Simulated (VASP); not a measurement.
# ReS (P6_3/mmc) in VASP: further runs

ReS is run at these levels: PBEsol; tasks: single point.

All numbers are computed with VASP 6.6.1; they aren't measurements. Logs are shortened: lines on timing, memory, paths and dates and some standing lists are left out, and cuts for length are marked.

## 1. The cell of the first run

Symmetry: P6_3/mmc, No. 194, hexagonal system. The conventional cell has a = 3.467 Å, b = 3.467 Å, c = 5.333 Å, α = 90.00°, β = 90.00°, γ = 120.00°. Re (site symmetry -3m) has 6 S at 2.40 Å and 2 Re at 2.67 Å within 3.2 Å. S (site symmetry -6m2) has 6 Re at 2.40 Å within 3.2 Å.

## 2. Single point, PBEsol, collinear spin (13.88 Å³/atom)

INCAR reads:

```
PREC = Accurate
ENCUT = 520
EDIFF = 1E-6
ISMEAR = 0
SIGMA = 0.05
LREAL = False
LASPH = True
NELM = 150
ALGO = Normal
ISIF = 2
LWAVE = False
LCHARG = False
ISPIN = 2
MAGMOM = 0.05 0.05 0 0
LORBIT = 11
LMAXMIX = 4
GGA = PS
NBANDS = 25
```

KPOINTS reads:

```
regular mesh
0
Gamma
  10 10 6
```

POSCAR reads:

```
ReS
1.0
    3.4667642979      0.0000000000      0.0000000000
   -1.7333821490      3.0023059509      0.0000000000
    0.0000000000      0.0000000000      5.3330388764
Re S
2 2
Direct
    0.0000000000      0.0000000000      0.0000000000
    0.0000000000      0.0000000000      0.5000000000
    0.3333333333      0.6666666667      0.2500000000
    0.6666666667      0.3333333333      0.7500000000
```

Potentials or basis: VASP PAW PBE potentials, release 64 (Re, S).

Launch:

```console
> cat potpaw_PBE.64/Re/POTCAR potpaw_PBE.64/S/POTCAR > POTCAR
> mpirun -np 1 vasp_std > vasp.out
```

OUTCAR:

```text
PREC = Accurate
   ENCUT = 520
   EDIFF = 1E-6
   ISMEAR = 0
   LREAL = False
   LASPH = True
   NELM = 150
   ISIF = 2
   ISPIN = 2
   LORBIT = 11
   GGA = PS

 ion  position               nearest neighbor table
   1  0.000  0.000  0.000-   3 2.40   4 2.40   4 2.40   3 2.40   4 2.40   3 2.40   2 2.67   2 2.67

   2  0.000  0.000  0.500-   3 2.40   4 2.40   4 2.40   3 2.40   4 2.40   3 2.40   1 2.67   1 2.67

   3  0.333  0.667  0.250-   1 2.40   2 2.40   1 2.40   2 2.40   1 2.40   2 2.40
   4  0.667  0.333  0.750-   1 2.40   2 2.40   1 2.40   2 2.40   1 2.40   2 2.40

  LATTYP: Found a hexagonal cell.
 ALAT       =     3.4667642979
 C/A-ratio  =     1.5383332751

  Lattice vectors:

 A1 = (   3.4667642979,   0.0000000000,   0.0000000000)
 A2 = (  -1.7333821490,   3.0023059509,   0.0000000000)
 A3 = (   0.0000000000,   0.0000000000,   5.3330388764)

Analysis of symmetry for initial positions (statically):
=====================================================================
 Subroutine PRICEL returns:
 Original cell was already a primitive cell.

 Routine SETGRP: Setting up the symmetry group for a
 hexagonal supercell.

 Subroutine GETGRP returns: Found 24 space group operations
 (whereof 12 operations were pure point group operations)
 out of a pool of 24 trial point group operations.

The static configuration has the point symmetry D_3d.
 The point group associated with its full space group is D_6h.

Analysis of symmetry for dynamics (positions and initial velocities):
=====================================================================
 Subroutine PRICEL returns:
 Original cell was already a primitive cell.

 Routine SETGRP: Setting up the symmetry group for a
 hexagonal supercell.

 Subroutine GETGRP returns: Found 24 space group operations
 (whereof 12 operations were pure point group operations)
 out of a pool of 24 trial point group operations.

The dynamic configuration has the point symmetry D_3d.
 The point group associated with its full space group is D_6h.

Analysis of structural, dynamic, and magnetic symmetry:
=====================================================================
 Subroutine PRICEL returns:
 Original cell was already a primitive cell.

 Routine SETGRP: Setting up the symmetry group for a
 hexagonal supercell.

 Subroutine GETGRP returns: Found 24 space group operations
 (whereof 12 operations were pure point group operations)
 out of a pool of 24 trial point group operations.

The overall configuration has the point symmetry D_3d.
 The point group associated with its full space group is D_6h.

 Subroutine INISYM returns: Found 24 space group operations
 (whereof 12 operations are pure point group operations),
 and found     1 'primitive' translations

----------------------------------------------------------------------------------------

                                     Primitive cell

  volume of cell :      55.5078

  direct lattice vectors                    reciprocal lattice vectors
     3.466764298  0.000000000  0.000000000     0.288453415  0.166538657  0.000000000
    -1.733382149  3.002305951  0.000000000     0.000000000  0.333077313  0.000000000
     0.000000000  0.000000000  5.333038876     0.000000000  0.000000000  0.187510353

  length of vectors
     3.466764298  3.466764298  5.333038876     0.333077313  0.333077313  0.187510353

  position of ions in fractional coordinates (direct lattice)
     0.000000000  0.000000000  0.000000000
     0.000000000  0.000000000  0.500000000
     0.333333333  0.666666667  0.250000000
     0.666666667  0.333333333  0.750000000

  ion indices of the primitive-cell ions
   primitive index   ion index
                 1           1
                 2           2
                 3           3
                 4           4

----------------------------------------------------------------------------------------

 KPOINTS: regular mesh

Automatic generation of k-mesh.
 Grid dimensions read from file:
 generate k-points for:   10   10    6

 Generating k-lattice:

  Cartesian coordinates                     Fractional coordinates (reciprocal lattice)
     0.028845341  0.016653866  0.000000000     0.100000000 -0.000000000  0.000000000
     0.000000000  0.033307731  0.000000000     0.000000000  0.100000000  0.000000000
     0.000000000  0.000000000  0.031251725     0.000000000  0.000000000  0.166666667

  Length of vectors
     0.033307731  0.033307731  0.031251725

  Shift w.r.t. Gamma in fractional coordinates (k-lattice)
     0.000000000  0.000000000  0.000000000

 Subroutine IBZKPT returns following result:
 ===========================================

 Found     56 irreducible k-points:

 Following reciprocal coordinates:
            Coordinates               Weight
  0.000000  0.000000  0.000000      1.000000
  0.100000  0.000000  0.000000      6.000000
  0.200000  0.000000  0.000000      6.000000
  0.300000  0.000000  0.000000      6.000000
  0.400000 -0.000000  0.000000      6.000000
  0.500000 -0.000000  0.000000      3.000000
[... 16 lines left out ...]
  0.300000  0.100000  0.166667     24.000000
  0.400000  0.100000  0.166667     24.000000
 [... further k-points ...]
   k-points           NKPTS =     56   k-points in BZ     NKDIM =     56   number of bands    NBANDS=     25
   number of dos      NEDOS =    301   number of ions     NIONS =      4
   total plane-waves  NPLWV =  31360
   dimension x,y,z NGX =    28 NGY =   28 NGZ =   40
   dimension x,y,z NGXF=    56 NGYF=   56 NGZF=   80
   ions per type =               2   2
   NGX,Y,Z   is equivalent  to a cutoff of  13.43, 13.43, 12.47 a.u.
   NGXF,Y,Z  is equivalent  to a cutoff of  26.85, 26.85, 24.94 a.u.
 SYSTEM =  unknown system
   PREC   = accura    normal or accurate (medium, high low for compatibility)
   ISTART =      0    job   : 0-new  1-cont  2-samecut
   ICHARG =      2    charge: 1-file 2-atom 10-const
   ISPIN  =      2    spin polarized calculation?
   LNONCOLLINEAR =      F non collinear calculations
   LSORBIT =      F    spin-orbit coupling
   LASPH  =      T    aspherical Exc in radial PAW
   ENCUT  =  520.0 eV  38.22 Ry    6.18 a.u.   6.45  6.45  9.92*2*pi/ulx,y,z
   NELM   =    150;   NELMIN=  2; NELMDL= -5     # of ELM steps
   EDIFF  = 0.1E-05   stopping-criterion for ELM
   LREAL  =      F    real-space projection
   EDIFFG = 0.1E-04   stopping-criterion for IOM
   NSW    =      0    number of steps for IOM
   IBRION =     -1    ionic relax: 0-MD 1-quasi-New 2-CG
   NFREE  =      0    steps in history (QN), initial steepest desc. (CG)
   ISIF   =      2    stress and relaxation
   ISYM   =      2    0-nonsym 1-usesym 2-fastsym
   POTIM  = 0.5000    time-step for ionic-motion
   TEBEG  =    0.0;   TEEND  =   0.0 temperature during run
   PSTRESS=    0.0 pullay stress
   NELECT =      26.0000    total number of electrons
   NUPDOWN=      -1.0000    fix difference up-down
   EMIN   =  10.00;   EMAX   =-10.00  energy-range for DOS
   EFERMI =   0.00;   METHOD = LEGACY
   ISMEAR =     0;   SIGMA  =   0.05  broadening in eV -4-tet -1-fermi 0-gaus
   EFERMI_NEDOS =   21; number of points for ismear=-14 and -15
   IALGO  =     38    algorithm
   IMIX   =      4    mixing-type and parameters
     AMIX     =   0.40;   BMIX     =  1.00
     AMIX_MAG =   1.60;   BMIX_MAG =  1.00
  volume/ion in A,a.u.               =      13.88        93.65
  Fermi-wavevector in a.u.,A,eV,Ry     =   1.271397  2.402592 21.993151  1.616451
  Thomas-Fermi vector in A             =   2.404333
   LORBIT       =     11    0 simple, 1 ext, 2 COOP (PROOUT), +10 PAW based schemes
   GGA     = PS    functional components
   LHFCALC =     F    Hartree Fock is set to
   AEXX    =    0.0000 exact exchange contribution
   IVDW    =     0    specifies the selected vdW correction
   LEPSILON=     F    determine dielectric tensor
   LRPA    =     F    only Hartree local field effects (RPA)
 spin polarized calculation
 Gauss-broadening in eV      SIGMA  =   0.05
  energy-cutoff  :      520.00
  volume of cell :       55.51
 maximum number of plane-waves:      1520
 NGX is ok and might be reduce to    28

 number of electron      26.0000002 magnetization       0.0003833

 number of electron      26.0000002 magnetization      -0.0000082

 Free energy of the ion-electron system (eV)
  ---------------------------------------------------
  ext. energy  EPLUGINS =         0.00000000
  ---------------------------------------------------
  free energy    TOTEN  =       -33.99087209 eV

  energy without entropy =      -33.98776407  energy(sigma->0) =      -33.98931808

 E-fermi :   9.8597     XC(G=0): -12.8574

 val. band max:        9.8447530889   @ k =   0.4000   0.2000   0.0000
 cond. band min:       9.8896854012   @ k =   0.3000   0.1000   0.5000
 fundamental gap:      0.0449323123
 Fermi energy:         9.8597174217

 spin component 1

 k-point     1 :       0.0000    0.0000    0.0000
  band No.  band energies     occupation
      1      -7.6666      1.00000
      2      -4.8258      1.00000
      3       0.0748      1.00000
      4       2.2001      1.00000
      5       2.2001      1.00000
      6       4.2765      1.00000
[... 17 lines left out ...]
     24      21.7940      0.00000
     25      21.9095      0.00000

 k-point     2 :       0.1000    0.0000    0.0000
  band No.  band energies     occupation
      1      -7.5166      1.00000
      2      -4.9103      1.00000
      3       0.2770      1.00000
      4       2.2428      1.00000
      5       2.3052      1.00000
      6       4.0957      1.00000
[... 17 lines left out ...]
     24      21.2511      0.00000
     25      21.5353      0.00000
[... 586 lines left out ...]
     24      19.5690      0.00000
     25      20.0679      0.00000

 k-point    24 :       0.4000    0.1000    0.1667
  band No.  band energies     occupation
      1      -5.8312      1.00000
      2      -5.2606      1.00000
      3       0.1981      1.00000
      4       1.9097      1.00000
      5       2.4063      1.00000
      6       3.4314      1.00000
[... 17 lines left out ...]
     24      19.6370      0.00000
     25      20.0803      0.00000

 [... further k-points ...]

 spin component 2

 k-point     1 :       0.0000    0.0000    0.0000
  band No.  band energies     occupation
      1      -7.6666      1.00000
      2      -4.8258      1.00000
      3       0.0748      1.00000
      4       2.2002      1.00000
      5       2.2002      1.00000
      6       4.2765      1.00000
[... 17 lines left out ...]
     24      21.7870      0.00000
     25      21.8465      0.00000

 k-point     2 :       0.1000    0.0000    0.0000
  band No.  band energies     occupation
      1      -7.5166      1.00000
      2      -4.9103      1.00000
      3       0.2770      1.00000
      4       2.2429      1.00000
      5       2.3053      1.00000
      6       4.0957      1.00000
[... 17 lines left out ...]
     24      21.2551      0.00000
     25      21.7467      0.00000
[... 586 lines left out ...]
     24      19.5690      0.00000
     25      20.0821      0.00000

 k-point    24 :       0.4000    0.1000    0.1667
  band No.  band energies     occupation
      1      -5.8312      1.00000
      2      -5.2606      1.00000
      3       0.1980      1.00000
      4       1.9097      1.00000
      5       2.4064      1.00000
      6       3.4314      1.00000
[... 17 lines left out ...]
     24      19.6370      0.00000
     25      20.0802      0.00000

 [... further k-points ...]

------------------------ aborting loop because EDIFF is reached ----------------------------------------

  FORCE on cell =-STRESS in cart. coord.  units (eV):
  Direction    XX          YY          ZZ          XY          YZ          ZX
  --------------------------------------------------------------------------------------
  -------------------------------------------------------------------------------------
  Total        4.3107237      4.3107237      4.3144893     -0.0000000      0.0000000      0.0000000
  in kB      124.4247437    124.4247437    124.5334353     -0.0000000      0.0000000      0.0000000
  external PRESSURE =     124.4609742 kB  Pullay stress =       0.0000000 kB

 VOLUME and BASIS-vectors are now :
 -----------------------------------------------------------------------------
  energy-cutoff  :      520.00
  volume of cell :       55.51
      direct lattice vectors                 reciprocal lattice vectors
     3.466764298  0.000000000  0.000000000     0.288453415  0.166538657  0.000000000
    -1.733382149  3.002305951  0.000000000     0.000000000  0.333077313  0.000000000
     0.000000000  0.000000000  5.333038876     0.000000000  0.000000000  0.187510353

 POSITION                                       TOTAL-FORCE (eV/Angst)
 -----------------------------------------------------------------------------------
      0.00000      0.00000      0.00000        -0.000000      0.000000      0.000000
      0.00000      0.00000      2.66652        -0.000000      0.000000      0.000000
     -0.00000      2.00154      1.33326        -0.000000     -0.000000      0.000000
      1.73338      1.00077      3.99978         0.000000      0.000000      0.000000
 -----------------------------------------------------------------------------------
    total drift:                                0.000000     -0.000000     -0.000000

  FREE ENERGIE OF THE ION-ELECTRON SYSTEM (eV)
  ---------------------------------------------------
  free  energy   TOTEN  =       -33.9908720883 eV

  energy  without entropy=      -33.9877640737  energy(sigma->0) =      -33.98931808

 total charge

# of ion       s       p       d       tot
------------------------------------------
    1        0.507   0.560   5.217   6.284
    2        0.507   0.560   5.217   6.284
    3        1.286   2.385   0.000   3.670
    4        1.286   2.385   0.000   3.670
--------------------------------------------------
tot          3.586   5.889  10.434  19.909

 magnetization (x)

# of ion       s       p       d       tot
------------------------------------------
    1       -0.000  -0.000   0.000   0.000
    2       -0.000  -0.000   0.000   0.000
    3        0.000  -0.000   0.000  -0.000
    4        0.000  -0.000   0.000  -0.000
--------------------------------------------------
tot         -0.000  -0.000   0.000   0.000
```

Wall time 1.9 min (1 thread of Intel Xeon Platinum 8488C (Sapphire Rapids), shared host); peak memory 0.27 GiB.

Results:

```
Free energy                                           : -33.9909 eV
Pressure                                              : 12.4 GPa
Band gap on the k mesh                                : zero (filled and empty bands overlap)
Net moment                                            : 0.00 μB per cell
Valence electrons inside the program's atomic spheres : Re 6.28; S 3.67
```

Levels at points of the mesh, in eV from the Fermi level:
Spin up:
```
           k point  band 9  band 10  band 11  band 12  band 13  band 14  band 15  band 16  band 17  band 18
(0.00, 0.00, 0.00)   -3.26    -3.26    -2.71    -2.71    -2.69     0.83     0.83     2.22     3.31     4.57
(0.50, 0.00, 0.00)   -4.96    -1.21    -1.02    -0.62    -0.53     0.89     0.99     2.36     3.72     4.62
(0.00, 0.00, 0.50)   -2.18    -2.18    -2.18    -2.18    -1.79    -1.79     2.24     2.24     2.24     2.24
(0.50, 0.00, 0.50)   -3.02    -3.02    -0.12    -0.12    -0.08    -0.08     1.54     1.54     2.57     2.57
```
Spin down:
| k point | band 11 | band 12 | band 13 | band 14 | band 15 | band 16 |
| --- | --- | --- | --- | --- | --- | --- |
| (0.00, 0.00, 0.00) | -2.71 | -2.71 | -2.69 | 0.83 | 0.83 | 2.22 |
| (0.50, 0.00, 0.00) | -1.02 | -0.62 | -0.53 | 0.89 | 0.99 | 2.36 |
| (0.00, 0.00, 0.50) | -2.18 | -2.18 | -1.79 | -1.79 | 2.24 | 2.24 |
| (0.50, 0.00, 0.50) | -0.12 | -0.12 | -0.08 | -0.08 | 1.54 | 1.54 |

Caveat: the cell stands under pressure; the PAW data sets were made with another functional, which shifts forces and pressure a little; spin-orbit coupling is left out, which moves the levels of the heavy elements.

## 3. Single point, PBEsol, collinear spin (14.17 Å³/atom)

This run uses another cell than the first one, of 14.17 Å³/atom.

INCAR reads:

```
SYSTEM = ReS
PREC = Accurate ; ENCUT = 520
EDIFF = 1E-7 ; ISMEAR = 0
SIGMA = 0.05 ; LREAL = .FALSE.
LASPH = .TRUE. ; NELM = 150
ALGO = Normal ; ISIF = 2
LWAVE = .FALSE. ; LCHARG = .FALSE.
ISPIN = 2 ; MAGMOM = 0.05 0.05 0 0
LORBIT = 11 ; LMAXMIX = 4
GGA = PS ; NBANDS = 25
```

KPOINTS reads:

```
Automatic mesh
0
G
  10 10 6
  0 0 0
```

POSCAR reads:

```
ReS
1.0
    3.5017738999      0.0000000000      0.0000000000
   -1.7508869500      3.0326251556      0.0000000000
    0.0000000000      0.0000000000      5.3358304383
Re S
2 2
Direct
    0.0000000000      0.0000000000      0.0000000000
    0.0000000000      0.0000000000      0.5000000000
    0.3333333333      0.6666666667      0.2500000000
    0.6666666667      0.3333333333      0.7500000000
```

Potentials or basis: VASP PAW PBE potentials, release 64 (Re, S).

Launch:

```console
> cat potpaw_PBE.64/Re/POTCAR potpaw_PBE.64/S/POTCAR > POTCAR
> mpirun -np 1 vasp_std > vasp.out
```

It took 2.1 min on 1 thread of Intel Xeon Platinum 8488C (Sapphire Rapids), shared host; peak memory 0.27 GiB.

Results (log left out):

```
Free energy                                           : -34.0614 eV
Pressure                                              : 6.9 GPa
Band gap on the k mesh                                : zero (filled and empty bands overlap)
Net moment                                            : 0.00 μB per cell
Valence electrons inside the program's atomic spheres : Re 6.22; S 3.66
```

Levels at points of the mesh, in eV from the Fermi level:
Spin up:
```
           k point  band 10  band 11  band 12  band 13  band 14  band 15  band 16  band 17
(0.00, 0.00, 0.00)    -3.23    -2.60    -2.59    -2.59     0.89     0.89     2.23     3.14
(0.50, 0.00, 0.00)    -1.07    -1.05    -0.64    -0.46     0.91     0.95     2.18     3.75
(0.00, 0.00, 0.50)    -2.10    -2.10    -2.10    -1.75    -1.75     2.24     2.24     2.24
(0.50, 0.00, 0.50)    -2.88    -0.13    -0.13    -0.12    -0.12     1.52     1.52     2.61
```
Spin down:
```csv
k point,band 10,band 11,band 12,band 13,band 14,band 15,band 16,band 17
"(0.00, 0.00, 0.00)",-3.23,-2.60,-2.59,-2.59,0.89,0.89,2.23,3.14
"(0.50, 0.00, 0.00)",-1.07,-1.05,-0.64,-0.46,0.91,0.95,2.18,3.75
"(0.00, 0.00, 0.50)",-2.10,-2.10,-2.10,-1.75,-1.75,2.24,2.24,2.24
"(0.50, 0.00, 0.50)",-2.88,-0.13,-0.13,-0.12,-0.12,1.52,1.52,2.61
```

Caveat: the cell stands under pressure; the PAW data sets were made with another functional, which shifts forces and pressure a little; spin-orbit coupling is left out, which moves the levels of the heavy elements.

(Continued in part 2 of 2.)

The gap in the log of VASP goes by the Fermi energy; the results here count the filled bands.